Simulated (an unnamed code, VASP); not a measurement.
## NaI in VASP and in the unnamed code

```
CELL_PARAMETERS angstrom
0.00000 3.24834 3.24834
3.24834 0.00000 3.24834
3.24834 3.24834 0.00000
ATOMIC_POSITIONS crystal
Na 0.00000 0.00000 0.00000
I 0.50000 0.50000 0.50000
```

Alike in both runs: task relaxation of cell and atoms; functional PBE; k mesh 6 × 6 × 6; occupations gaussian, width 0.02 eV; no spin polarisation.

|  | VASP | unnamed code |
| --- | --- | --- |
| version | VASP 6.6.1 | unnamed code |
| potentials or method | VASP PAW PBE potentials, release 64 (Na_pv, I) | scalar-relativistic, plane waves, PAW |
| plane-wave cutoff (eV) | 600 | 420 |
| valence electrons in the cell | 14 | 26 |

VASP gave:

| Quantity | Value |
| --- | --- |
| gap on the k mesh at the Fermi level, each at its own relaxed structure (eV) | 3.57 |
| relaxed volume (Å³/atom) | 34.79 |
| relaxed length of the cell vector where the two differ most in proportion (Å) | 4.617 |

Problem. Which values does the unnamed code return?

Solution. gap on the k mesh at the Fermi level, each at its own relaxed structure (eV): 3.58; relaxed volume (Å³/atom): 34.79; relaxed length of the cell vector where the two differ most in proportion (Å): 4.617.

VASP's potentials hold 14 valence electrons a cell and the unnamed code's 26, so a difference there can come from the potentials and not from the codes.

Spin-orbit coupling is off throughout.

Time and hardware:

- unnamed code: 6 s of wall time on 1 thread of an Intel Xeon at 2.7 GHz, started by `dft run input.yaml --threads 1 --pin off --max-ram 2560MiB --backend cpu --events-out ev --progress --plain --runs-dir out`.

Each run was timed once on a host shared with other jobs, which can slow it. The unnamed code's time covers its whole relaxation, of 4 steps. The unnamed code was a development build. These times show the scale of the cost.
